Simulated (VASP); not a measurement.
# HoAuF4 (R3m) in VASP: relaxation of cell and atoms with PBE

Aim: the relaxation of cell and atoms of HoAuF4 with PBE.

Program: VASP 6.6.1. These are calculated values, not measurements. Logs are shortened: lines on timing, memory, paths and dates and some standing lists are left out, and cuts for length are marked.

**1. The cell of the first run**

Symmetry: R3m, No. 160, trigonal system. Conventional cell: a = 5.048 Å, b = 5.048 Å, c = 12.338 Å, α = 90.00°, β = 90.00°, γ = 120.00°. Within 3.4 Å of Ho (site symmetry 3m) lie 4 Au at 2.57 to 3.30 Å and 9 F at 2.60 to 3.08 Å. Within 3.4 Å of Au (site symmetry 3m) lie 4 Ho at 2.57 to 3.30 Å and 12 F at 2.67 to 3.18 Å. F (site symmetry m) has 5 F at 2.13 to 2.68 Å and 2 Ho at 2.60 Å and 1 Au at 2.67 Å within 2.8 Å. F (site symmetry 3m) has 3 F at 2.13 Å within 2.8 Å.

The cell was generated, and may not be a known phase.

**2. Relaxation of cell and atoms, PBE**

Input file INCAR:

```
  PREC = Accurate
  ENCUT = 600
  EDIFF = 1E-7
  ISMEAR = 0
  SIGMA = 0.15
  LREAL = False
  LASPH = True
  NELM = 200
  ALGO = Normal
  ISIF = 3
  LWAVE = False
  LCHARG = False
  GGA = PE
  IBRION = 2
  NSW = 36
  EDIFFG = -0.08
  GGA_COMPAT = False
  NELMIN = 4
  LMAXMIX = 6
```

Input file KPOINTS:

```
regular mesh
0
Gamma
  3 3 3
```

Input file POSCAR:

```
HoAuF4
1.0
    2.5239262500      1.4571895000      4.1125079700
   -2.5239262500      1.4571895000      4.1125079700
    0.0000000000     -2.9143790000      4.1125079700
Ho Au F
1 1 4
Direct
    0.7817926600      0.7817926600      0.7817926600
    0.5736588100      0.5736588100      0.5736588100
    0.2208422000      0.7509339400      0.2208422000
    0.2208422000      0.2208422000      0.7509339400
    0.7509339400      0.2208422000      0.2208422000
    0.1961526100      0.1961526100      0.1961526100
```

Potentials or basis: VASP PAW PBE potentials, release 64 (Ho_3, Au, F), 4f in core.

On the command line:

```
cat potpaw_PBE.64/Ho_3/POTCAR potpaw_PBE.64/Au/POTCAR potpaw_PBE.64/F/POTCAR > POTCAR
mpirun -np 1 vasp_std > vasp.out
```

OUTCAR:

```text
PREC = Accurate
   ENCUT = 600
   EDIFF = 1E-7
   ISMEAR = 0
   LREAL = False
   LASPH = True
   NELM = 200
   ISIF = 3
   GGA = PE
   IBRION = 2
   NSW = 36
   EDIFFG = -0.08
   NELMIN = 4

 ion  position               nearest neighbor table
   1  0.782  0.782  0.782-   2 2.57   4 2.60   4 2.60   3 2.60   5 2.60   3 2.60   5 2.60   2 3.30
                             2 3.30   2 3.30
   2  0.574  0.574  0.574-   1 2.57   3 2.67   5 2.67   4 2.67   1 3.30   1 3.30   1 3.30
   3  0.221  0.751  0.221-   1 2.60   1 2.60   2 2.67
   4  0.221  0.221  0.751-   1 2.60   1 2.60   2 2.67
   5  0.751  0.221  0.221-   1 2.60   1 2.60   2 2.67
   6  0.196  0.196  0.196-

  LATTYP: Found a trigonal (rhomboedric) cell.
 ALAT       =     5.0404689026
 COS(alpha) =     0.4985340639

  Lattice vectors:

 A1 = (   2.5239262500,   1.4571895000,   4.1125079700)
 A2 = (  -2.5239262500,   1.4571895000,   4.1125079700)
 A3 = (   0.0000000000,  -2.9143790000,   4.1125079700)

Analysis of symmetry for initial positions (statically):
=====================================================================
 Subroutine PRICEL returns:
 Original cell was already a primitive cell.

 Routine SETGRP: Setting up the symmetry group for a
 trigonal (rhombohedral) supercell.

 Subroutine GETGRP returns: Found  6 space group operations
 (whereof  6 operations were pure point group operations)
 out of a pool of 12 trial point group operations.

The static configuration has the point symmetry C_3v.

Analysis of symmetry for dynamics (positions and initial velocities):
=====================================================================
 Subroutine PRICEL returns:
 Original cell was already a primitive cell.

 Routine SETGRP: Setting up the symmetry group for a
 trigonal (rhombohedral) supercell.

 Subroutine GETGRP returns: Found  6 space group operations
 (whereof  6 operations were pure point group operations)
 out of a pool of 12 trial point group operations.

The dynamic configuration has the point symmetry C_3v.

 Subroutine INISYM returns: Found  6 space group operations
 (whereof  6 operations are pure point group operations),
 and found     1 'primitive' translations

----------------------------------------------------------------------------------------

                                     Primitive cell

  volume of cell :      90.7508

  direct lattice vectors                    reciprocal lattice vectors
     2.523926250  1.457189500  4.112507970     0.198104045  0.114375424  0.081053541
    -2.523926250  1.457189500  4.112507970    -0.198104045  0.114375424  0.081053541
     0.000000000 -2.914379000  4.112507970     0.000000000 -0.228750848  0.081053541

  length of vectors
     5.040468903  5.040468903  5.040468903     0.242686272  0.242686272  0.242686272

  position of ions in fractional coordinates (direct lattice)
     0.781792660  0.781792660  0.781792660
     0.573658810  0.573658810  0.573658810
     0.220842200  0.750933940  0.220842200
     0.220842200  0.220842200  0.750933940
     0.750933940  0.220842200  0.220842200
     0.196152610  0.196152610  0.196152610

  ion indices of the primitive-cell ions
   primitive index   ion index
                 1           1
                 2           2
                 3           3
                 4           4
                 5           5
                 6           6

----------------------------------------------------------------------------------------

 KPOINTS: regular mesh

Automatic generation of k-mesh.
 Grid dimensions read from file:
 generate k-points for:    3    3    3

 Generating k-lattice:

  Cartesian coordinates                     Fractional coordinates (reciprocal lattice)
     0.066034682  0.038125141  0.027017847     0.333333333  0.000000000  0.000000000
    -0.066034682  0.038125141  0.027017847     0.000000000  0.333333333  0.000000000
     0.000000000 -0.076250283  0.027017847     0.000000000  0.000000000  0.333333333

  Length of vectors
     0.080895424  0.080895424  0.080895424

  Shift w.r.t. Gamma in fractional coordinates (k-lattice)
     0.000000000  0.000000000  0.000000000

 Subroutine IBZKPT returns following result:
 ===========================================

 Found      6 irreducible k-points:

 Following reciprocal coordinates:
            Coordinates               Weight
  0.000000  0.000000  0.000000      1.000000
  0.333333  0.000000 -0.000000      6.000000
  0.333333  0.333333 -0.000000      6.000000
 -0.333333  0.333333  0.000000      6.000000
  0.333333  0.333333  0.333333      2.000000
 -0.333333  0.333333  0.333333      6.000000
   k-points           NKPTS =      6   k-points in BZ     NKDIM =      6   number of bands    NBANDS=     28
   number of dos      NEDOS =    301   number of ions     NIONS =      6
   total plane-waves  NPLWV =  64000
   dimension x,y,z NGX =    40 NGY =   40 NGZ =   40
   dimension x,y,z NGXF=    80 NGYF=   80 NGZF=   80
   ions per type =               1   1   4
   NGX,Y,Z   is equivalent  to a cutoff of  13.19, 13.19, 13.19 a.u.
   NGXF,Y,Z  is equivalent  to a cutoff of  26.39, 26.39, 26.39 a.u.
 SYSTEM =  unknown system
   PREC   = accura    normal or accurate (medium, high low for compatibility)
   ISTART =      0    job   : 0-new  1-cont  2-samecut
   ICHARG =      2    charge: 1-file 2-atom 10-const
   ISPIN  =      1    spin polarized calculation?
   LNONCOLLINEAR =      F non collinear calculations
   LSORBIT =      F    spin-orbit coupling
   LASPH  =      T    aspherical Exc in radial PAW
   ENCUT  =  600.0 eV  44.10 Ry    6.64 a.u.  10.07 10.07 10.07*2*pi/ulx,y,z
   NELM   =    200;   NELMIN=  4; NELMDL= -5     # of ELM steps
   EDIFF  = 0.1E-06   stopping-criterion for ELM
   LREAL  =      F    real-space projection
   EDIFFG = -.8E-01   stopping-criterion for IOM
   NSW    =     36    number of steps for IOM
   IBRION =      2    ionic relax: 0-MD 1-quasi-New 2-CG
   NFREE  =      1    steps in history (QN), initial steepest desc. (CG)
   ISIF   =      3    stress and relaxation
   ISYM   =      2    0-nonsym 1-usesym 2-fastsym
   POTIM  = 0.5000    time-step for ionic-motion
   TEBEG  =    0.0;   TEEND  =   0.0 temperature during run
   PSTRESS=    0.0 pullay stress
   NELECT =      48.0000    total number of electrons
   NUPDOWN=      -1.0000    fix difference up-down
   EMIN   =  10.00;   EMAX   =-10.00  energy-range for DOS
   EFERMI =   0.00;   METHOD = LEGACY
   ISMEAR =     0;   SIGMA  =   0.15  broadening in eV -4-tet -1-fermi 0-gaus
   EFERMI_NEDOS =   21; number of points for ismear=-14 and -15
   IALGO  =     38    algorithm
   IMIX   =      4    mixing-type and parameters
     AMIX     =   0.40;   BMIX     =  1.00
     AMIX_MAG =   1.60;   BMIX_MAG =  1.00
  volume/ion in A,a.u.               =      15.13       102.07
  Fermi-wavevector in a.u.,A,eV,Ry     =   1.323950  2.501903 23.848895  1.752844
  Thomas-Fermi vector in A             =   2.453521
   LORBIT       =      0    0 simple, 1 ext, 2 COOP (PROOUT), +10 PAW based schemes
   GGA     = PE    functional components
   LHFCALC =     F    Hartree Fock is set to
   AEXX    =    0.0000 exact exchange contribution
   IVDW    =     0    specifies the selected vdW correction
   LEPSILON=     F    determine dielectric tensor
   LRPA    =     F    only Hartree local field effects (RPA)
 conjugate gradient relaxation of ions
 non-spin polarized calculation
 Gauss-broadening in eV      SIGMA  =   0.15
  energy-cutoff  :      600.00
  volume of cell :       90.75
 maximum number of plane-waves:      3049
   NGX = 21   NGY = 21   NGZ = 21

--------------------------------------- Ionic step        1  -------------------------------------------

 number of electron      48.0000000 magnetization

 Free energy of the ion-electron system (eV)
  ---------------------------------------------------
  ext. energy  EPLUGINS =         0.00000000
  ---------------------------------------------------
  free energy    TOTEN  =       -23.54214192 eV

  energy without entropy =      -23.49742631  energy(sigma->0) =      -23.51978412

------------------------ aborting loop because EDIFF is reached ----------------------------------------

  FORCE on cell =-STRESS in cart. coord.  units (eV):
  Direction    XX          YY          ZZ          XY          YZ          ZX
  --------------------------------------------------------------------------------------
  -------------------------------------------------------------------------------------
  Total       -6.3650386     -6.3650386      5.8411356     -0.0000000      0.0000000      0.0000000
  in kB     -112.3727290   -112.3727290    103.1233887     -0.0000000      0.0000000      0.0000000
  external PRESSURE =     -40.5406897 kB  Pullay stress =       0.0000000 kB
[... 101 lines left out ...]
  FREE ENERGIE OF THE ION-ELECTRON SYSTEM (eV)
  ---------------------------------------------------
  free  energy   TOTEN  =       -25.5949708480 eV

  energy  without entropy=      -25.5404329720  energy(sigma->0) =      -25.56770191

 E-fermi :   1.3063     XC(G=0): -10.0025

 val. band max:        1.3028179103   @ k =   0.3333   0.3333   0.3333
 cond. band min:       1.4439055477   @ k =   0.3333   0.0000  -0.0000
 fundamental gap:      0.1410876373
 Fermi energy:         1.3062628858

 k-point     1 :       0.0000    0.0000    0.0000
  band No.  band energies     occupation
      1     -21.6720      2.00000
      2     -21.2397      2.00000
      3     -21.2397      2.00000
      4     -20.9841      2.00000
      5     -19.8580      2.00000
      6     -19.5355      2.00000
[... 175 lines left out ...]
     27       6.4585      0.00000
     28       6.8603      0.00000

[... ionic steps 4 to 22 ...]

--------------------------------------- Ionic step       23  -------------------------------------------

 number of electron      48.0000004 magnetization

------------------------ aborting loop because EDIFF is reached ----------------------------------------

  FORCE on cell =-STRESS in cart. coord.  units (eV):
  Direction    XX          YY          ZZ          XY          YZ          ZX
  --------------------------------------------------------------------------------------
  -------------------------------------------------------------------------------------
  Total       -0.3031647     -0.3031647      0.5957167     -0.0000000      0.0000000     -0.0000000
  in kB       -5.2348600     -5.2348600     10.2864658     -0.0000000      0.0000000     -0.0000000
  external PRESSURE =      -0.0610847 kB  Pullay stress =       0.0000000 kB
[... 65 lines left out ...]
  energy  without entropy=      -27.0310211457  energy(sigma->0) =      -27.04614587

--------------------------------------- Ionic step       25  -------------------------------------------

 number of electron      48.0000002 magnetization

 Free energy of the ion-electron system (eV)
  ---------------------------------------------------
  ext. energy  EPLUGINS =         0.00000000
  ---------------------------------------------------
  free energy    TOTEN  =       -27.06404463 eV

  energy without entropy =      -27.03384856  energy(sigma->0) =      -27.04894659

 E-fermi :   0.9897     XC(G=0):  -9.7694

 val. band max:        0.9587277864   @ k =   0.0000   0.0000   0.0000
 cond. band min:       1.5127244885   @ k =   0.3333   0.0000  -0.0000
 fundamental gap:      0.5539967022
 Fermi energy:         0.9897009374

 k-point     1 :       0.0000    0.0000    0.0000
  band No.  band energies     occupation
      1     -22.0613      2.00000
      2     -21.5964      2.00000
      3     -21.5964      2.00000
      4     -21.2538      2.00000
      5     -19.8853      2.00000
      6     -19.8853      2.00000
[... 208 lines left out ...]
  FREE ENERGIE OF THE ION-ELECTRON SYSTEM (eV)
  ---------------------------------------------------
  free  energy   TOTEN  =       -27.0640446282 eV

  energy  without entropy=      -27.0338485600  energy(sigma->0) =      -27.04894659

 reached required accuracy - stopping structural energy minimisation
```

Wall time 7.1 min (1 thread of Intel Xeon Platinum 8559C (Emerald Rapids), shared host); peak memory 0.25 GiB.

What came out:

```yaml
Free_energy: -27.0640 eV
Relaxed_volume: 15.52 Å³/atom
Relaxed_cell: a = 5.848 Å, b = 5.848 Å, c = 5.848 Å, α = 45.62°, β = 45.62°, γ = 45.62°
Space_group_after_relaxing_to_0.1_Å: R3m (No. 160)
Energy_gained_by_relaxing: 587.0 meV/atom
Ionic_steps: 25
Pressure_after_relaxing: -0.1 GPa
Largest_force_after_relaxing: 0.039 eV/Å
Band_gap_on_the_k_mesh: zero (bands 24 and 25 overlap by 0.01 eV)
```

Forces in eV/Å, atoms in the order of the input:
```
Ho   0.000  0.000 -0.039
Au   0.000  0.000  0.019
F    0.013 -0.007 -0.004
F    0.000  0.015 -0.004
F   -0.013 -0.007 -0.004
F    0.000  0.000  0.032
```

The path:
```csv
step,energy change (eV),largest force (eV/Å),pressure (GPa),volume (Å³)
1,0.0000,2.9509,-4.05,90.75
2,-1.5981,1.5528,-3.84,85.54
3,-2.0528,1.9457,2.42,80.83
4,-2.0626,1.8797,1.05,81.53
5,-2.6027,1.6727,4.15,81.23
6,-2.7596,1.0978,9.59,80.59
7,-3.0043,1.0256,5.23,85.66
8,-3.0689,1.1755,2.18,89.83
9,-3.2276,0.8421,-0.42,91.58
10,-3.2425,0.8419,-1.40,92.40
11,-3.2960,0.6580,-0.34,91.65
12,-3.3352,0.4150,0.39,90.73
13,-3.3140,0.9087,2.51,88.85
14,-3.3432,0.5095,1.09,90.08
15,-3.3853,0.4685,0.65,90.98
16,-3.4336,0.5952,-0.51,93.10
17,-3.4632,0.3857,-0.56,93.40
18,-3.4875,0.3026,-0.61,93.96
19,-3.4955,0.2924,-0.06,93.48
20,-3.5042,0.2691,0.61,92.51
21,-3.5049,0.2595,0.96,92.12
22,-3.5111,0.2186,0.57,92.38
23,-3.5150,0.1577,-0.01,92.79
24,-3.5191,0.1101,-0.05,92.91
25,-3.5219,0.0391,-0.11,93.11
```

Final structure:
```
Ho Au F
1.0
     2.26720    1.30897    5.22900
    -2.26720    1.30897    5.22900
     0.00000   -2.61794    5.22900
Ho Au F
1 1 4
Direct
  0.72811 0.72811 0.72811
  0.54641 0.54641 0.54641
  0.24231 0.74444 0.24231
  0.24231 0.24231 0.74444
  0.74444 0.24231 0.24231
  0.24063 0.24063 0.24063
```

Levels at points of the mesh, in eV from the Fermi level:
```csv
k point,band 22,band 23,band 24,band 25,band 26,band 27
"(0.00, 0.00, 0.00)",-0.92,-0.92,-0.03,-0.03,4.57,4.57
```

Caveat: the k points lie up to 0.55 Å⁻¹ apart in the final cell; a cell axis changed by over 15 % at a fixed basis, so the end point is rough; spin-orbit coupling is left out, which moves the levels of the heavy elements; the 4f electrons are frozen in the core, so they carry no moment and show no levels; the run has no spin polarisation; the relaxation stopped at a loose force limit of 0.08 eV/Å, so its end isn't a converged minimum. With open d or f shells a metallic result of PBE can be an artefact of self-interaction; +U or a hybrid may open a gap.

The gap in the log of VASP goes by the Fermi energy; the results here count the filled bands.